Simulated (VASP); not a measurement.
# Si3Bi (Pm-3m) in VASP: further runs

The runs below take Si3Bi through single point, with PBE.

Everything below comes from runs of VASP 6.6.1. Logs are shortened: lines on timing, memory, paths and dates and some standing lists are left out, and cuts for length are marked.

### 1 The cell of the first run

The structure is cubic, space group Pm-3m (No. 221). Conventional cell: a = 4.521 Å, b = 4.521 Å, c = 4.521 Å, α = 90.00°, β = 90.00°, γ = 90.00°. Si (site symmetry 4/mmm) has 2 Bi at 2.26 Å within 3.0 Å. Bi (site symmetry m-3m) has 6 Si at 2.26 Å within 3.0 Å.

The cell was generated, and may not be a known phase.

### 2 Single point, PBE

File INCAR:

```
SYSTEM = Si3Bi
ALGO = Normal
EDIFF = 1E-6
ENCUT = 500
GGA = PE
GGA_COMPAT = .FALSE.
ISIF = 2
ISMEAR = 0
LASPH = .TRUE.
LCHARG = .FALSE.
LREAL = .FALSE.
LWAVE = .FALSE.
NBANDS = 22
NELM = 120
PREC = Accurate
SIGMA = 0.1
```

File KPOINTS:

```
k-points
0
G
  4 4 4
  0 0 0
```

File POSCAR:

```
Si3Bi
1.0
    4.5211742000      0.0000000000      0.0000000000
    0.0000000000      4.5211742000      0.0000000000
    0.0000000000      0.0000000000      4.5211742000
Si Bi
3 1
Direct
    0.0000000000      0.5000000000      0.5000000000
    0.5000000000      0.0000000000      0.5000000000
    0.5000000000      0.5000000000      0.0000000000
    0.5000000000      0.5000000000      0.5000000000
```

Potentials or basis: VASP PAW PBE potentials, release 64 (Si, Bi_d).

Run with:

```sh
$ cat potpaw_PBE.64/Si/POTCAR potpaw_PBE.64/Bi_d/POTCAR > POTCAR
$ mpirun -np 1 vasp_std > vasp.out
```

OUTCAR:

```text
SYSTEM = Si3Bi
   EDIFF = 1E-6
   ENCUT = 500
   GGA = PE
   ISIF = 2
   ISMEAR = 0
   LASPH = .TRUE.
   LREAL = .FALSE.
   NELM = 120
   PREC = Accurate

 ion  position               nearest neighbor table
   1  0.000  0.500  0.500-   4 2.26   4 2.26
   2  0.500  0.000  0.500-   4 2.26   4 2.26
   3  0.500  0.500  0.000-   4 2.26   4 2.26
   4  0.500  0.500  0.500-   1 2.26   2 2.26   3 2.26   3 2.26   2 2.26   1 2.26

  LATTYP: Found a simple cubic cell.
 ALAT       =     4.5211742000

  Lattice vectors:

 A1 = (   4.5211742000,   0.0000000000,   0.0000000000)
 A2 = (   0.0000000000,   4.5211742000,   0.0000000000)
 A3 = (   0.0000000000,   0.0000000000,   4.5211742000)

Analysis of symmetry for initial positions (statically):
=====================================================================
 Subroutine PRICEL returns:
 Original cell was already a primitive cell.

 Routine SETGRP: Setting up the symmetry group for a
 simple cubic supercell.

 Subroutine GETGRP returns: Found 48 space group operations
 (whereof 48 operations were pure point group operations)
 out of a pool of 48 trial point group operations.

The static configuration has the point symmetry O_h .

Analysis of symmetry for dynamics (positions and initial velocities):
=====================================================================
 Subroutine PRICEL returns:
 Original cell was already a primitive cell.

 Routine SETGRP: Setting up the symmetry group for a
 simple cubic supercell.

 Subroutine GETGRP returns: Found 48 space group operations
 (whereof 48 operations were pure point group operations)
 out of a pool of 48 trial point group operations.

The dynamic configuration has the point symmetry O_h .

 Subroutine INISYM returns: Found 48 space group operations
 (whereof 48 operations are pure point group operations),
 and found     1 'primitive' translations

----------------------------------------------------------------------------------------

                                     Primitive cell

  volume of cell :      92.4174

  direct lattice vectors                    reciprocal lattice vectors
     4.521174200  0.000000000  0.000000000     0.221181480  0.000000000  0.000000000
     0.000000000  4.521174200  0.000000000     0.000000000  0.221181480  0.000000000
     0.000000000  0.000000000  4.521174200     0.000000000  0.000000000  0.221181480

  length of vectors
     4.521174200  4.521174200  4.521174200     0.221181480  0.221181480  0.221181480

  position of ions in fractional coordinates (direct lattice)
     0.000000000  0.500000000  0.500000000
     0.500000000  0.000000000  0.500000000
     0.500000000  0.500000000  0.000000000
     0.500000000  0.500000000  0.500000000

  ion indices of the primitive-cell ions
   primitive index   ion index
                 1           1
                 2           2
                 3           3
                 4           4

----------------------------------------------------------------------------------------

 KPOINTS: k-points

Automatic generation of k-mesh.
 Grid dimensions read from file:
 generate k-points for:    4    4    4

 Generating k-lattice:

  Cartesian coordinates                     Fractional coordinates (reciprocal lattice)
     0.055295370  0.000000000  0.000000000     0.250000000  0.000000000  0.000000000
     0.000000000  0.055295370  0.000000000     0.000000000  0.250000000  0.000000000
     0.000000000  0.000000000  0.055295370     0.000000000  0.000000000  0.250000000

  Length of vectors
     0.055295370  0.055295370  0.055295370

  Shift w.r.t. Gamma in fractional coordinates (k-lattice)
     0.000000000  0.000000000  0.000000000

 Subroutine IBZKPT returns following result:
 ===========================================

 Found     10 irreducible k-points:

 Following reciprocal coordinates:
            Coordinates               Weight
  0.000000  0.000000  0.000000      1.000000
  0.250000  0.000000  0.000000      6.000000
  0.500000  0.000000  0.000000      3.000000
  0.250000  0.250000  0.000000     12.000000
  0.500000  0.250000  0.000000     12.000000
  0.500000  0.500000  0.000000      3.000000
  0.250000  0.250000  0.250000      8.000000
  0.500000  0.250000  0.250000     12.000000
  0.500000  0.500000  0.250000      6.000000
  0.500000  0.500000  0.500000      1.000000
   k-points           NKPTS =     10   k-points in BZ     NKDIM =     10   number of bands    NBANDS=     22
   number of dos      NEDOS =    301   number of ions     NIONS =      4
   total plane-waves  NPLWV =  46656
   dimension x,y,z NGX =    36 NGY =   36 NGZ =   36
   dimension x,y,z NGXF=    72 NGYF=   72 NGZF=   72
   ions per type =               3   1
   NGX,Y,Z   is equivalent  to a cutoff of  13.24, 13.24, 13.24 a.u.
   NGXF,Y,Z  is equivalent  to a cutoff of  26.47, 26.47, 26.47 a.u.
 SYSTEM =  Si3Bi
   PREC   = accura    normal or accurate (medium, high low for compatibility)
   ISTART =      0    job   : 0-new  1-cont  2-samecut
   ICHARG =      2    charge: 1-file 2-atom 10-const
   ISPIN  =      1    spin polarized calculation?
   LNONCOLLINEAR =      F non collinear calculations
   LSORBIT =      F    spin-orbit coupling
   LASPH  =      T    aspherical Exc in radial PAW
   ENCUT  =  500.0 eV  36.75 Ry    6.06 a.u.   8.24  8.24  8.24*2*pi/ulx,y,z
   NELM   =    120;   NELMIN=  2; NELMDL= -5     # of ELM steps
   EDIFF  = 0.1E-05   stopping-criterion for ELM
   LREAL  =      F    real-space projection
   EDIFFG = 0.1E-04   stopping-criterion for IOM
   NSW    =      0    number of steps for IOM
   IBRION =     -1    ionic relax: 0-MD 1-quasi-New 2-CG
   NFREE  =      0    steps in history (QN), initial steepest desc. (CG)
   ISIF   =      2    stress and relaxation
   ISYM   =      2    0-nonsym 1-usesym 2-fastsym
   POTIM  = 0.5000    time-step for ionic-motion
   TEBEG  =    0.0;   TEEND  =   0.0 temperature during run
   PSTRESS=    0.0 pullay stress
   NELECT =      27.0000    total number of electrons
   NUPDOWN=      -1.0000    fix difference up-down
   EMIN   =  10.00;   EMAX   =-10.00  energy-range for DOS
   EFERMI =   0.00;   METHOD = LEGACY
   ISMEAR =     0;   SIGMA  =   0.10  broadening in eV -4-tet -1-fermi 0-gaus
   EFERMI_NEDOS =   21; number of points for ismear=-14 and -15
   IALGO  =     38    algorithm
   IMIX   =      4    mixing-type and parameters
     AMIX     =   0.40;   BMIX     =  1.00
     AMIX_MAG =   1.60;   BMIX_MAG =  1.00
  volume/ion in A,a.u.               =      23.10       155.92
  Fermi-wavevector in a.u.,A,eV,Ry     =   1.086288  2.052786 16.055159  1.180021
  Thomas-Fermi vector in A             =   2.222421
   LORBIT       =      0    0 simple, 1 ext, 2 COOP (PROOUT), +10 PAW based schemes
   GGA     = PE    functional components
   LHFCALC =     F    Hartree Fock is set to
   AEXX    =    0.0000 exact exchange contribution
   IVDW    =     0    specifies the selected vdW correction
   LEPSILON=     F    determine dielectric tensor
   LRPA    =     F    only Hartree local field effects (RPA)
 non-spin polarized calculation
 Gauss-broadening in eV      SIGMA  =   0.10
  energy-cutoff  :      500.00
  volume of cell :       92.42
 maximum number of plane-waves:      2360
 NGX is ok and might be reduce to    36

 number of electron      27.0000010 magnetization

 Free energy of the ion-electron system (eV)
  ---------------------------------------------------
  ext. energy  EPLUGINS =         0.00000000
  ---------------------------------------------------
  free energy    TOTEN  =        -4.87385307 eV

  energy without entropy =       -4.85467236  energy(sigma->0) =       -4.86426271

 E-fermi :   6.3203     XC(G=0):  -9.3735

 val. band max:        6.3145602415   @ k =   0.2500   0.2500   0.2500
 cond. band min:       6.3950317477   @ k =   0.5000   0.5000   0.0000
 fundamental gap:      0.0804715062
 Fermi energy:         6.3203172861

 k-point     1 :       0.0000    0.0000    0.0000
  band No.  band energies     occupation
      1     -18.2063      2.00000
      2     -18.2063      2.00000
      3     -17.7219      2.00000
      4     -17.7219      2.00000
      5     -17.7219      2.00000
      6      -9.8479      2.00000
[... 14 lines left out ...]
     21      10.9849      0.00000
     22      12.7080      0.00000

 k-point     2 :       0.2500    0.0000    0.0000
  band No.  band energies     occupation
      1     -18.2060      2.00000
      2     -18.1844      2.00000
      3     -17.7236      2.00000
      4     -17.7236      2.00000
      5     -17.7217      2.00000
      6      -9.6494      2.00000
[... 14 lines left out ...]
     21      12.8156      0.00000
     22      13.0823      0.00000

 k-point     3 :       0.5000    0.0000    0.0000
  band No.  band energies     occupation
      1     -18.2057      2.00000
      2     -18.1624      2.00000
      3     -17.7252      2.00000
      4     -17.7252      2.00000
      5     -17.7216      2.00000
      6      -9.4124      2.00000
[... 14 lines left out ...]
     21      13.4619      0.00000
     22      14.6106      0.00000

 k-point     4 :       0.2500    0.2500    0.0000
  band No.  band energies     occupation
      1     -18.1950      2.00000
      2     -18.1730      2.00000
      3     -17.7254      2.00000
      4     -17.7234      2.00000
      5     -17.7234      2.00000
      6      -9.4477      2.00000
[... 14 lines left out ...]
     21      13.1028      0.00000
     22      13.8947      0.00000

 k-point     5 :       0.5000    0.2500    0.0000
  band No.  band energies     occupation
      1     -18.1919      2.00000
      2     -18.1537      2.00000
      3     -17.7272      2.00000
      4     -17.7251      2.00000
      5     -17.7232      2.00000
      6      -9.2059      2.00000
[... 14 lines left out ...]
     21      13.2582      0.00000
     22      13.5076      0.00000

 k-point     6 :       0.5000    0.5000    0.0000
  band No.  band energies     occupation
      1     -18.1840      2.00000
      2     -18.1390      2.00000
      3     -17.7291      2.00000
      4     -17.7249      2.00000
      5     -17.7249      2.00000
      6      -8.9566      2.00000
[... 14 lines left out ...]
     21      12.3454      0.00000
     22      12.5867      0.00000

 k-point     7 :       0.2500    0.2500    0.2500
  band No.  band energies     occupation
      1     -18.1727      2.00000
      2     -18.1727      2.00000
      3     -17.7252      2.00000
      4     -17.7252      2.00000
      5     -17.7252      2.00000
      6      -9.2426      2.00000
[... 14 lines left out ...]
     21      12.5953      0.00000
     22      12.7665      0.00000

 k-point     8 :       0.5000    0.2500    0.2500
  band No.  band energies     occupation
      1     -18.1725      2.00000
      2     -18.1504      2.00000
      3     -17.7270      2.00000
      4     -17.7269      2.00000
      5     -17.7250      2.00000
      6      -8.9955      2.00000
[... 14 lines left out ...]
     21      12.8529      0.00000
     22      14.4253      0.00000

 k-point     9 :       0.5000    0.5000    0.2500
  band No.  band energies     occupation
      1     -18.1613      2.00000
      2     -18.1388      2.00000
      3     -17.7288      2.00000
      4     -17.7267      2.00000
      5     -17.7267      2.00000
      6      -8.7398      2.00000
[... 14 lines left out ...]
     21      12.3376      0.00000
     22      14.1807      0.00000

 k-point    10 :       0.5000    0.5000    0.5000
  band No.  band energies     occupation
      1     -18.1386      2.00000
      2     -18.1386      2.00000
      3     -17.7286      2.00000
      4     -17.7286      2.00000
      5     -17.7286      2.00000
      6      -8.4741      2.00000
[... 14 lines left out ...]
     21      11.1228      0.00000
     22      13.9590      0.00000

------------------------ aborting loop because EDIFF is reached ----------------------------------------

  FORCE on cell =-STRESS in cart. coord.  units (eV):
  Direction    XX          YY          ZZ          XY          YZ          ZX
  --------------------------------------------------------------------------------------
  -------------------------------------------------------------------------------------
  Total       32.8059344     32.8059344     32.8059344      0.0000000     -0.0000000      0.0000000
  in kB      568.7341057    568.7341057    568.7341057      0.0000000     -0.0000000      0.0000000
  external PRESSURE =     568.7341057 kB  Pullay stress =       0.0000000 kB

 VOLUME and BASIS-vectors are now :
 -----------------------------------------------------------------------------
  energy-cutoff  :      500.00
  volume of cell :       92.42
      direct lattice vectors                 reciprocal lattice vectors
     4.521174200  0.000000000  0.000000000     0.221181480  0.000000000  0.000000000
     0.000000000  4.521174200  0.000000000     0.000000000  0.221181480  0.000000000
     0.000000000  0.000000000  4.521174200     0.000000000  0.000000000  0.221181480

 POSITION                                       TOTAL-FORCE (eV/Angst)
 -----------------------------------------------------------------------------------
      0.00000      2.26059      2.26059         0.000000      0.000000      0.000000
      2.26059      0.00000      2.26059         0.000000      0.000000      0.000000
      2.26059      2.26059      0.00000         0.000000      0.000000      0.000000
      2.26059      2.26059      2.26059         0.000000      0.000000      0.000000
 -----------------------------------------------------------------------------------
    total drift:                                0.000000      0.000000      0.000000

  FREE ENERGIE OF THE ION-ELECTRON SYSTEM (eV)
  ---------------------------------------------------
  free  energy   TOTEN  =        -4.8738530699 eV

  energy  without entropy=       -4.8546723599  energy(sigma->0) =       -4.86426271
```

Run time: 15 s. Hardware: 1 thread of Intel Xeon 8481C, shared host; peak memory 0.21 GiB.

Results:

```yaml
Free_energy: -4.8739 eV
Pressure: 56.9 GPa
Band_gap_on_the_k_mesh: zero (an odd number of electrons rules out a gap without spin polarisation)
```

Caveat: the cell stands under pressure; spin-orbit coupling is left out, which moves the levels of the heavy elements; an odd number of electrons without spin polarisation forces a metal; a magnetic or distorted state may lie lower.

(Continued in part 2 of 2.)

The gap in the log of VASP goes by the Fermi energy; the results here count the filled bands.